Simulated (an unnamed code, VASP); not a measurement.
**Te: VASP beside the unnamed code**

```
Te
1.0
     4.52261    0.00000    0.00000
    -2.26130    3.91669    0.00000
     0.00000    0.00000    5.95547
Te
3
Direct
  0.73219 0.00000 0.33333
  0.00000 0.73219 0.66667
  0.26781 0.26781 0.00000
```

Alike in both runs: functional PBE; k mesh 12 × 12 × 6; occupations gaussian, width 0.01 eV; no spin polarisation.

The unnamed code relaxed the structure, and its values are those at the end. VASP's run is a single point on that final structure, the one shown.

```csv
,VASP,unnamed code
version,VASP 6.6.1,unnamed code
potentials or method,"VASP PAW PBE potentials, release 64 (Te)","scalar-relativistic, plane waves, PAW"
plane-wave cutoff (eV),520,420
valence electrons in the cell,18,48
```

The unnamed code gave:

| Item | Value |
| --- | --- |
| gap on the k mesh at the Fermi level (eV) | 0.24 |
| least direct gap on the mesh (eV) | 0.24 |
| pressure (GPa) | 0.0 |
| rms of the force components (eV/Å) | 0.002 |

**Question.** What did VASP give for the same quantities?

**Answer.** gap on the k mesh at the Fermi level (eV): 0.22; least direct gap on the mesh (eV): 0.22; pressure (GPa): 0.0; rms of the force components (eV/Å): 0.007.

VASP's potentials hold 18 valence electrons a cell and the unnamed code's 48, so a difference there can come from the potentials and not from the codes.

Neither program's run includes spin-orbit coupling.

Run times:

|  | VASP | unnamed code |
| --- | --- | --- |
| wall time | not given | 139 s |
| run on | 1 core | 1 thread |
| processor | Intel Xeon 6975P-C (Granite Rapids) | Arm Neoverse V1 |
| launch command | `mpirun -np 1 vasp_std > vasp.out` | `dft run input.yaml --threads 1 --pin off --max-ram 2560MiB --backend cpu --events-out ev --progress --plain --runs-dir out` |

Each time is that of a single run on a shared host, so it is rough. The unnamed code's time covers its whole relaxation, of 5 steps. The unnamed code was a development build.
